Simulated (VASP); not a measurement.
# CO2 (I-42d) in VASP: notebook

The runs below take CO2 through relaxation of shape and atoms at fixed volume, with r2SCAN.

Everything below comes from runs of VASP 6.6.1. Logs are shortened: lines on timing, memory, paths and dates and some standing lists are left out, and cuts for length are marked.

## Step 1: The cell of the first run

The structure is tetragonal, space group I-42d (No. 122). Conventional cell: a = 4.000 Å, b = 4.000 Å, c = 6.009 Å, α = 90.00°, β = 90.00°, γ = 90.00°. C (site symmetry -4) has 4 O at 1.41 Å within 1.9 Å. O (site symmetry 2) has 2 C at 1.41 Å within 1.9 Å.

## Step 2: Relaxation of shape and atoms at fixed volume, r2SCAN (8.01 Å³/atom)

POSCAR reads:

```
CO2
1.0
   -1.9998446031      1.9998446031      3.0045610468
    1.9998446031     -1.9998446031      3.0045610468
    1.9998446031      1.9998446031     -3.0045610468
C O
2 4
Direct
    0.7500000000      0.2500000000      0.5000000000
    0.0000000000      0.0000000000      0.0000000000
    0.7126238372      0.1250000000      0.0876238372
    0.0373761628      0.6250000000      0.9123761628
    0.3750000000      0.2873761628      0.4123761628
    0.8750000000      0.9626238372      0.5876238372
```

INCAR.step1 reads:

```
SYSTEM = CO2
PREC = Accurate ; ENCUT = 600
ISMEAR = 0 ; SIGMA = 0.02
LREAL = .False. ; LASPH = .True.
NELM = 80 ; GGA = PE
ALGO = Normal ; EDIFF = 1E-4
LWAVE = .True. ; LCHARG = .False.
```

INCAR.step2 reads:

```
SYSTEM = CO2
PREC = Accurate ; ENCUT = 600
EDIFF = 1E-6 ; ISMEAR = 0
SIGMA = 0.02 ; LREAL = .False.
LASPH = .True. ; NELM = 80
ALGO = Normal ; ISIF = 4
LWAVE = .False. ; LCHARG = .False.
METAGGA = R2SCAN ; LMIXTAU = .True.
IBRION = 2 ; NSW = 50
EDIFFG = -0.01 ; ISTART = 1
```

KPOINTS reads:

```
regular mesh
0
Gamma
  8 8 8
  0 0 0
```

Potentials or basis: VASP PAW PBE potentials, release 64 (C, O).

Started as:

```sh
> cat potpaw_PBE.64/C/POTCAR potpaw_PBE.64/O/POTCAR > POTCAR
> cp INCAR.step1 INCAR
> mpirun -np 1 vasp_std > vasp.out
> cp INCAR.step2 INCAR
> mpirun -np 1 vasp_std > vasp.out
```

OUTCAR:

```text
SYSTEM = CO2
   PREC = Accurate
   ENCUT = 600
   EDIFF = 1E-6
   ISMEAR = 0
   LREAL = .False.
   LASPH = .True.
   NELM = 80
   ISIF = 4
   METAGGA = R2SCAN
   IBRION = 2
   NSW = 50
   EDIFFG = -0.01
   ISTART = 1

 ion  position               nearest neighbor table
   1  0.750  0.250  0.500-   3 1.41   6 1.41   5 1.41   4 1.41
   2  0.000  0.000  0.000-   3 1.41   6 1.41   5 1.41   4 1.41
   3  0.713  0.125  0.088-   1 1.41   2 1.41
   4  0.037  0.625  0.912-   1 1.41   2 1.41
   5  0.375  0.287  0.412-   1 1.41   2 1.41
   6  0.875  0.963  0.588-   1 1.41   2 1.41

  LATTYP: Found a body centered tetragonal cell.
 ALAT       =     3.9996892062
 C/A-ratio  =     1.5023972573

  Lattice vectors:

 A1 = (  -1.9998446031,   1.9998446031,   3.0045610468)
 A2 = (   1.9998446031,  -1.9998446031,   3.0045610468)
 A3 = (   1.9998446031,   1.9998446031,  -3.0045610468)

Analysis of symmetry for initial positions (statically):
=====================================================================
 Subroutine PRICEL returns:
 Original cell was already a primitive cell.

 Routine SETGRP: Setting up the symmetry group for a
 body centered tetragonal supercell.

 Subroutine GETGRP returns: Found  8 space group operations
 (whereof  4 operations were pure point group operations)
 out of a pool of 16 trial point group operations.

The static configuration has the point symmetry S_4 .
 The point group associated with its full space group is D_2d.

Analysis of symmetry for dynamics (positions and initial velocities):
=====================================================================
 Subroutine PRICEL returns:
 Original cell was already a primitive cell.

 Routine SETGRP: Setting up the symmetry group for a
 body centered tetragonal supercell.

 Subroutine GETGRP returns: Found  8 space group operations
 (whereof  4 operations were pure point group operations)
 out of a pool of 16 trial point group operations.

The dynamic configuration has the point symmetry S_4 .
 The point group associated with its full space group is D_2d.

 Subroutine INISYM returns: Found  8 space group operations
 (whereof  4 operations are pure point group operations),
 and found     1 'primitive' translations

----------------------------------------------------------------------------------------

                                     Primitive cell

  volume of cell :      48.0655

  direct lattice vectors                    reciprocal lattice vectors
    -1.999844603  1.999844603  3.004561047     0.000000000  0.250019426  0.166413660
     1.999844603 -1.999844603  3.004561047     0.250019426  0.000000000  0.166413660
     1.999844603  1.999844603 -3.004561047     0.250019426  0.250019426  0.000000000

  length of vectors
     4.126274828  4.126274828  4.126274828     0.300338508  0.300338508  0.353580863

  position of ions in fractional coordinates (direct lattice)
     0.750000000  0.250000000  0.500000000
     0.000000000  0.000000000  0.000000000
     0.712623837  0.125000000  0.087623837
     0.037376163  0.625000000  0.912376163
     0.375000000  0.287376163  0.412376163
     0.875000000  0.962623837  0.587623837

  ion indices of the primitive-cell ions
   primitive index   ion index
                 1           1
                 2           2
                 3           3
                 4           4
                 5           5
                 6           6

----------------------------------------------------------------------------------------

 KPOINTS: regular mesh

Automatic generation of k-mesh.
 Grid dimensions read from file:
 generate k-points for:    8    8    8

 Generating k-lattice:

  Cartesian coordinates                     Fractional coordinates (reciprocal lattice)
     0.000000000  0.031252428  0.020801707     0.125000000  0.000000000  0.000000000
     0.031252428  0.000000000  0.020801707     0.000000000  0.125000000  0.000000000
     0.031252428  0.031252428  0.000000000     0.000000000  0.000000000  0.125000000

  Length of vectors
     0.037542314  0.037542314  0.044197608

  Shift w.r.t. Gamma in fractional coordinates (k-lattice)
     0.000000000  0.000000000  0.000000000

 Subroutine IBZKPT returns following result:
 ===========================================

 Found     59 irreducible k-points:

 Following reciprocal coordinates:
            Coordinates               Weight
  0.000000  0.000000  0.000000      1.000000
  0.125000  0.000000  0.000000      8.000000
  0.250000  0.000000  0.000000      8.000000
  0.375000  0.000000 -0.000000      8.000000
  0.500000  0.000000  0.000000      4.000000
  0.125000  0.125000  0.000000      8.000000
[... 16 lines left out ...]
  0.250000  0.125000  0.125000     16.000000
  0.375000  0.125000  0.125000      8.000000
 [... further k-points ...]
   k-points           NKPTS =     59   k-points in BZ     NKDIM =     59   number of bands    NBANDS=     20
   number of dos      NEDOS =    301   number of ions     NIONS =      6
   total plane-waves  NPLWV =  46656
   dimension x,y,z NGX =    36 NGY =   36 NGZ =   36
   dimension x,y,z NGXF=    72 NGYF=   72 NGZF=   72
   ions per type =               2   4
   NGX,Y,Z   is equivalent  to a cutoff of  14.50, 14.50, 14.50 a.u.
   NGXF,Y,Z  is equivalent  to a cutoff of  29.01, 29.01, 29.01 a.u.
 SYSTEM =  CO2
   PREC   = accura    normal or accurate (medium, high low for compatibility)
   ISTART =      1    job   : 0-new  1-cont  2-samecut
   ICHARG =      0    charge: 1-file 2-atom 10-const
   ISPIN  =      1    spin polarized calculation?
   LNONCOLLINEAR =      F non collinear calculations
   LSORBIT =      F    spin-orbit coupling
   LASPH  =      T    aspherical Exc in radial PAW
   ENCUT  =  600.0 eV  44.10 Ry    6.64 a.u.   8.24  8.24  8.24*2*pi/ulx,y,z
   NELM   =     80;   NELMIN=  2; NELMDL=  0     # of ELM steps
   EDIFF  = 0.1E-05   stopping-criterion for ELM
   LREAL  =      F    real-space projection
   EDIFFG = -.1E-01   stopping-criterion for IOM
   NSW    =     50    number of steps for IOM
   IBRION =      2    ionic relax: 0-MD 1-quasi-New 2-CG
   NFREE  =      1    steps in history (QN), initial steepest desc. (CG)
   ISIF   =      4    stress and relaxation
   ISYM   =      2    0-nonsym 1-usesym 2-fastsym
   POTIM  = 0.5000    time-step for ionic-motion
   TEBEG  =    0.0;   TEEND  =   0.0 temperature during run
   PSTRESS=    0.0 pullay stress
   NELECT =      32.0000    total number of electrons
   NUPDOWN=      -1.0000    fix difference up-down
   EMIN   =  10.00;   EMAX   =-10.00  energy-range for DOS
   EFERMI =   0.00;   METHOD = LEGACY
   ISMEAR =     0;   SIGMA  =   0.02  broadening in eV -4-tet -1-fermi 0-gaus
   EFERMI_NEDOS =   21; number of points for ismear=-14 and -15
   IALGO  =     38    algorithm
   IMIX   =      4    mixing-type and parameters
     AMIX     =   0.40;   BMIX     =  1.00
     AMIX_MAG =   1.60;   BMIX_MAG =  1.00
  volume/ion in A,a.u.               =       8.01        54.06
  Fermi-wavevector in a.u.,A,eV,Ry     =   1.429487  2.701339 27.802608  2.043434
  Thomas-Fermi vector in A             =   2.549436
   LORBIT       =      0    0 simple, 1 ext, 2 COOP (PROOUT), +10 PAW based schemes
   METAGGA = R2SCAN    functional components
   LHFCALC =     F    Hartree Fock is set to
   AEXX    =    0.0000 exact exchange contribution
   IVDW    =     0    specifies the selected vdW correction
   LEPSILON=     F    determine dielectric tensor
   LRPA    =     F    only Hartree local field effects (RPA)
 conjugate gradient relaxation of ions
 non-spin polarized calculation
 Gauss-broadening in eV      SIGMA  =   0.02
  energy-cutoff  :      600.00
  volume of cell :       48.07
 maximum number of plane-waves:      1624
 NGX is ok and might be reduce to    36

--------------------------------------- Ionic step        1  -------------------------------------------

 number of electron      32.0000000 magnetization

 Free energy of the ion-electron system (eV)
  ---------------------------------------------------
  ext. energy  EPLUGINS =         0.00000000
  ---------------------------------------------------
  free energy    TOTEN  =       -49.34129127 eV

  energy without entropy =      -49.34129127  energy(sigma->0) =      -49.34129127

------------------------ aborting loop because EDIFF is reached ----------------------------------------

  FORCE on cell =-STRESS in cart. coord.  units (eV):
  Direction    XX          YY          ZZ          XY          YZ          ZX
  --------------------------------------------------------------------------------------
  -------------------------------------------------------------------------------------
  Total       -3.0465246     -3.0465246     -2.9328818      0.0000000      0.0000000      0.0000000
  in kB     -101.5504258   -101.5504258    -97.7623464      0.0000000      0.0000000      0.0000000
  external PRESSURE =    -100.2877327 kB  Pullay stress =       0.0000000 kB
[... 145 lines left out ...]
  energy  without entropy=      -49.3486091324  energy(sigma->0) =      -49.34860913

--------------------------------------- Ionic step        5  -------------------------------------------

 number of electron      31.9999999 magnetization

 Free energy of the ion-electron system (eV)
  ---------------------------------------------------
  ext. energy  EPLUGINS =         0.00000000
  ---------------------------------------------------
  free energy    TOTEN  =       -49.34895800 eV

  energy without entropy =      -49.34895800  energy(sigma->0) =      -49.34895800

 E-fermi :   1.4987     XC(G=0): -11.6884

 val. band max:        1.3939239641   @ k =   0.5000   0.0000   0.0000
 cond. band min:       9.7611227791   @ k =   0.0000   0.0000   0.0000
 fundamental gap:      8.3671988150
 Fermi energy:         1.4986540777

 k-point     1 :       0.0000    0.0000    0.0000
  band No.  band energies     occupation
      1     -23.6044      2.00000
      2     -18.4975      2.00000
      3     -18.4975      2.00000
      4     -17.8047      2.00000
      5     -13.7519      2.00000
      6      -8.3625      2.00000
[... 12 lines left out ...]
     19      11.3295      0.00000
[... 513 lines left out ...]
      4     -18.3031      2.00000
      5     -11.3862      2.00000
      6      -9.1476      2.00000
[... 12 lines left out ...]
     19      11.5224      0.00000
     20      12.2483      0.00000

 [... further k-points ...]

------------------------ aborting loop because EDIFF is reached ----------------------------------------

  FORCE on cell =-STRESS in cart. coord.  units (eV):
  Direction    XX          YY          ZZ          XY          YZ          ZX
  --------------------------------------------------------------------------------------
  -------------------------------------------------------------------------------------
  Total       -2.2792232     -2.2792232     -2.2766394      0.0000000     -0.0000000      0.0000000
  in kB      -75.9738099    -75.9738099    -75.8876854      0.0000000     -0.0000000      0.0000000
  external PRESSURE =     -75.9451017 kB  Pullay stress =       0.0000000 kB
[... 21 lines left out ...]
  FREE ENERGIE OF THE ION-ELECTRON SYSTEM (eV)
  ---------------------------------------------------
  free  energy   TOTEN  =       -49.3489579968 eV

  energy  without entropy=      -49.3489579968  energy(sigma->0) =      -49.34895800

 reached required accuracy - stopping structural energy minimisation
```

It took 7.2 min on 1 thread of Intel Xeon 6975P-C (Granite Rapids), shared host; peak memory 0.24 GiB.

What came out:

```yaml
Free_energy: -49.3490 eV
Energy_gained_by_relaxing: 1.3 meV/atom
Ionic_steps: 5
Pressure_after_relaxing: -7.6 GPa
Band_gap_on_the_k_mesh: 8.37 eV (least direct gap 8.83 eV)
```

The path:
| step | energy change (eV) | largest force (eV/Å) | pressure (GPa) | volume (Å³) |
| --- | --- | --- | --- | --- |
| 1 | 0.0000 | 0.2803 | -10.03 | 48.07 |
| 2 | -0.0068 | 0.0257 | -7.61 | 48.07 |
| 3 | -0.0069 | 0.0035 | -7.84 | 48.07 |
| 4 | -0.0073 | 0.0022 | -7.76 | 48.07 |
| 5 | -0.0077 | 0.0008 | -7.59 | 48.07 |

Final structure:
```xyz
6
Lattice="-2.0043 2.0043 2.9912 2.0043 -2.0043 2.9912 2.0043 2.0043 -2.9912" Properties=species:S:1:pos:R:3 pbc="T T T"
C     0.0000    2.0043    1.4956
C     0.0000    0.0000    0.0000
O    -1.0021    1.3676    2.2434
O     3.0064    0.6367   -0.7478
O     0.6367    1.0021    0.7478
O     1.3676    1.0021    3.7391
```

Levels at points of the mesh, in eV from the valence-band top:
```csv
k point,band 13,band 14,band 15,band 16,band 17,band 18,band 19,band 20
"(0.00, 0.00, 0.00)",-1.11,-0.90,-0.90,-0.46,8.37,9.61,9.94,9.94
"(0.50, 0.00, 0.00)",-1.71,-1.37,-0.43,0.00,8.91,10.00,10.27,11.10
"(0.50, 0.50, 0.00)",-0.72,-0.72,-0.49,-0.49,9.46,9.46,10.64,10.64
"(0.50, 0.50, 0.50)",-2.87,-2.87,-0.02,-0.02,9.75,9.75,11.23,11.23
```

Caveat: the PAW data sets were made with another functional, which shifts forces and pressure a little. A k mesh can miss the band edges.

## Step 3: Relaxation of shape and atoms at fixed volume, r2SCAN (8.01 Å³/atom)

POSCAR reads:

```
CO2
1.0
   -1.9998446055      1.9998446055      3.0045610502
    1.9998446055     -1.9998446055      3.0045610502
    1.9998446055      1.9998446055     -3.0045610502
C O
2 4
Direct
    0.7500000000      0.2500000000      0.5000000000
    0.0000000000      0.0000000000      0.0000000000
    0.7126238365      0.1250000000      0.0876238365
    0.0373761635      0.6250000000      0.9123761635
    0.3750000000      0.2873761635      0.4123761635
    0.8750000000      0.9626238365      0.5876238365
```

INCAR.step1 is that of step 2.

INCAR.step2 is that of step 2.

KPOINTS is that of step 2.

Potentials or basis: VASP PAW PBE potentials, release 64 (C, O).

Started as:

```sh
> cat potpaw_PBE.64/C/POTCAR potpaw_PBE.64/O/POTCAR > POTCAR
> cp INCAR.step1 INCAR
> mpirun -np 1 vasp_std > vasp.out
> cp INCAR.step2 INCAR
> mpirun -np 1 vasp_std > vasp.out
```

Wall time 31 min (1 thread of Oxide Virtual Turin-like, shared host); peak memory 0.2 GiB.

The run converged. Its results:

| Quantity | Value |
| --- | --- |
| Free energy | -49.3490 eV |
| Energy gained by relaxing | 1.3 meV/atom |
| Ionic steps | 5 |
| Pressure after relaxing | -7.6 GPa |
| Band gap on the k mesh | 8.37 eV (least direct gap 8.83 eV) |

The path:
```
step  energy change (eV)  largest force (eV/Å)  pressure (GPa)  volume (Å³)
   1              0.0000                0.2803          -10.03        48.07
   2             -0.0068                0.0257           -7.61        48.07
   3             -0.0069                0.0035           -7.84        48.07
   4             -0.0073                0.0022           -7.76        48.07
   5             -0.0077                0.0008           -7.59        48.07
```

Final structure:
```
C O
1.0
    -2.00429    2.00429    2.99125
     2.00429   -2.00429    2.99125
     2.00429    2.00429   -2.99125
C O
2 4
Direct
  0.75000 0.25000 0.50000
  0.00000 0.00000 0.00000
  0.71617 0.12500 0.09117
  0.03383 0.62500 0.90883
  0.37500 0.28383 0.40883
  0.87500 0.96617 0.59117
```

Levels at points of the mesh, in eV from the valence-band top:
| k point | band 13 | band 14 | band 15 | band 16 | band 17 | band 18 | band 19 | band 20 |
| --- | --- | --- | --- | --- | --- | --- | --- | --- |
| (0.00, 0.00, 0.00) | -1.11 | -0.90 | -0.90 | -0.46 | 8.37 | 9.61 | 9.94 | 9.94 |
| (0.50, 0.00, 0.00) | -1.71 | -1.37 | -0.43 | 0.00 | 8.91 | 10.00 | 10.27 | 11.10 |
| (0.50, 0.50, 0.00) | -0.72 | -0.72 | -0.49 | -0.49 | 9.46 | 9.46 | 10.64 | 10.64 |
| (0.50, 0.50, 0.50) | -2.87 | -2.87 | -0.02 | -0.02 | 9.75 | 9.75 | 11.23 | 11.23 |

Caveat: the PAW data sets were made with another functional, which shifts forces and pressure a little.

## Step 4: Relaxation of shape and atoms at fixed volume, r2SCAN (8.31 Å³/atom)

This run uses another cell than the first one, of 8.31 Å³/atom.

POSCAR reads:

```
CO2
1.0
   -2.0300607175      2.0300607175      3.0258144987
    2.0300607175     -2.0300607175      3.0258144987
    2.0300607175      2.0300607175     -3.0258144987
C O
2 4
Direct
    0.7500000000      0.2500000000      0.5000000000
    0.0000000000      0.0000000000      0.0000000000
    0.7174567009      0.1250000000      0.0924567009
    0.0325432991      0.6250000000      0.9075432991
    0.3750000000      0.2825432991      0.4075432991
    0.8750000000      0.9674567009      0.5924567009
```

INCAR.step1 reads:

```
SYSTEM = CO2
PREC = Accurate
ENCUT = 600
ISMEAR = 0
SIGMA = 0.02
LREAL = .FALSE.
LASPH = .TRUE.
NELM = 100
GGA = PE
ALGO = Normal
EDIFF = 1E-4
LWAVE = .TRUE.
LCHARG = .FALSE.
```

INCAR.step2 reads:

```
SYSTEM = CO2
PREC = Accurate
ENCUT = 600
EDIFF = 1E-6
ISMEAR = 0
SIGMA = 0.02
LREAL = .FALSE.
LASPH = .TRUE.
NELM = 100
ALGO = Normal
ISIF = 4
LWAVE = .FALSE.
LCHARG = .FALSE.
METAGGA = R2SCAN
LMIXTAU = .TRUE.
IBRION = 2
NSW = 50
EDIFFG = -0.01
ISTART = 1
```

KPOINTS reads:

```
Automatic mesh
0
G
  8 8 8
  0 0 0
```

Started as:

```sh
> cat potpaw_PBE.64/C/POTCAR potpaw_PBE.64/O/POTCAR > POTCAR
> cp INCAR.step1 INCAR
> mpirun -np 1 vasp_std > vasp.out
> cp INCAR.step2 INCAR
> mpirun -np 1 vasp_std > vasp.out
```

It took 22 min on 1 thread of Oxide Virtual Turin-like, shared host; peak memory 0.2 GiB.

The run converged. Its results:

```yaml
Free_energy: -49.2484 eV
Energy_gained_by_relaxing: 2.4 meV/atom
Ionic_steps: 5
Pressure_after_relaxing: -12.0 GPa
Band_gap_on_the_k_mesh: 8.28 eV (least direct gap 8.67 eV)
```

Stress tensor (GPa, compression positive):
```
-11.98   0.00   0.00
  0.00 -11.98   0.00
  0.00   0.00 -12.12
```

The path:
| step | energy change (eV) | largest force (eV/Å) | pressure (GPa) | volume (Å³) |
| --- | --- | --- | --- | --- |
| 1 | 0.0000 | 0.3735 | -15.16 | 49.88 |
| 2 | -0.0132 | 0.0032 | -12.24 | 49.88 |
| 3 | -0.0132 | 0.0023 | -12.30 | 49.88 |
| 4 | -0.0141 | 0.0026 | -12.19 | 49.88 |
| 5 | -0.0147 | 0.0004 | -12.03 | 49.88 |

Final structure:
```yaml
crystal:
  lattice:
    - [-2.03537, 2.03537, 3.01004]
    - [2.03537, -2.03537, 3.01004]
    - [2.03537, 2.03537, -3.01004]
  atoms:
    - { symbol: C, position: [0.75000, 0.25000, 0.50000] }
    - { symbol: C, position: [0.00000, 0.00000, 0.00000] }
    - { symbol: O, position: [0.72238, 0.12500, 0.09738] }
    - { symbol: O, position: [0.02762, 0.62500, 0.90262] }
    - { symbol: O, position: [0.37500, 0.27762, 0.40262] }
    - { symbol: O, position: [0.87500, 0.97238, 0.59738] }
```

Levels at points of the mesh, in eV from the valence-band top:
```
           k point  band 13  band 14  band 15  band 16  band 17  band 18  band 19  band 20
(0.00, 0.00, 0.00)    -0.99    -0.93    -0.93    -0.51     8.28     9.23     9.65     9.65
(0.50, 0.00, 0.00)    -1.69    -1.30    -0.42     0.00     8.70     9.60    10.07    10.93
(0.50, 0.50, 0.00)    -0.74    -0.74    -0.44    -0.44     9.17     9.17    10.47    10.47
(0.50, 0.50, 0.50)    -2.82    -2.82    -0.01    -0.01     9.69     9.69    10.85    10.85
```

Caveat: the PAW data sets were made with another functional, which shifts forces and pressure a little.
